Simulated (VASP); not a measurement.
Set up this calculation in VASP 6.6.1, as the native input.

```
Task                   : single point
Functional             : PBE
Potentials or basis    : VASP PAW PBE potentials, release 64 (Nb_sv, H)
Cutoff                 : 520 eV
k mesh                 : 3 × 3 × 3
Occupations            : gaussian, width 0.1 eV
Spin                   : no spin polarisation
Dipole correction      : no
Further INCAR settings : LREAL = Auto; ALGO = Normal; EDIFF = 1e-06; NBANDS = 230
```

The structure of Nb32H (a cell with a defect) lies in POSCAR:

```
Nb32H
1.0
    6.6222320028      6.6222320028      0.0000000000
    6.6222320028      0.0000000000     -6.6222320028
    0.0000000000      6.6222320028     -6.6222320028
Nb H
32 1
Direct
   -0.0001697313      0.5004524152      0.4995296146
    0.1257755693      0.6247327183      0.6237137265
    0.2514429424      0.7483171079      0.7486219900
    0.3859934987      0.8643255775      0.8707323298
   -0.0008685138      0.5009428088      0.0016721703
    0.1245336919      0.6257121463      0.1242662594
    0.2498232468      0.7492444387      0.2507374401
    0.3750541357      0.8747488003      0.3750897732
   -0.0013453168      0.0016621284      0.5020354162
    0.1250397902      0.1245825425      0.6246515523
    0.2496665021      0.2511270368      0.7488545400
    0.3743364018      0.3753452762      0.8742000428
   -0.0065505860     -0.0010257116      0.0010072888
    0.1210711131      0.1292476615      0.1356532057
    0.2490675348      0.2520438727      0.2522928824
    0.3742410412      0.3762675483      0.3752488585
    0.4989292128      0.5003421805      0.4996387923
    0.6268955842      0.6232969486      0.6221650039
    0.7534239963      0.7476871088      0.7479356655
    0.8734700019      0.8748237751      0.8746085908
    0.5023720097      0.4979451035     -0.0016822123
    0.6249133220      0.6248902180      0.1252317949
    0.7492051770      0.7510951742      0.2488864025
    0.8745294634      0.8757163744      0.3742691284
    0.5017657942     -0.0016914992      0.4990381640
    0.6239005215      0.1257816095      0.6246371311
    0.7489961841      0.2500677263      0.7499143035
    0.8742926852      0.3753288920      0.8753974487
    0.5009211394     -0.0002675835      0.0002487077
    0.6229202629      0.1253727595      0.1251577262
    0.7484011430      0.2513590583      0.2516639404
    0.8723792820      0.3778150628      0.3766843262
    0.1943217180      0.0437517894      0.9562270693
```

These files were run (other wordings do the same):

INCAR

```
PREC = Accurate ; ENCUT = 520
EDIFF = 1E-6 ; ISMEAR = 0
SIGMA = 0.1 ; LREAL = Auto
LASPH = True ; NELM = 80
ALGO = Normal ; ISIF = 2
LWAVE = False ; LCHARG = True
GGA = PE ; LELF = True
LVHAR = True ; NBANDS = 230
LUSENCCL = False
```

KPOINTS

```
regular mesh
0
Gamma
  3 3 3
```

Potentials or basis: VASP PAW PBE potentials, release 64 (Nb_sv, H).

The run is started by

```bash
$ cat potpaw_PBE.64/Nb_sv/POTCAR potpaw_PBE.64/H/POTCAR > POTCAR
$ mpirun -np 1 vasp_std > vasp.out
```

It gave:

```yaml
Pressure: 0.0 GPa
Largest_force: 0.303 eV/Å
Band_gap_on_the_k_mesh: zero (an odd number of electrons rules out a gap without spin polarisation)
```

Run time: 2.8 min on 1 × NVIDIA H100 80GB with 1 thread of Intel Xeon 8481C, on a shared host, peak memory 2 GiB.
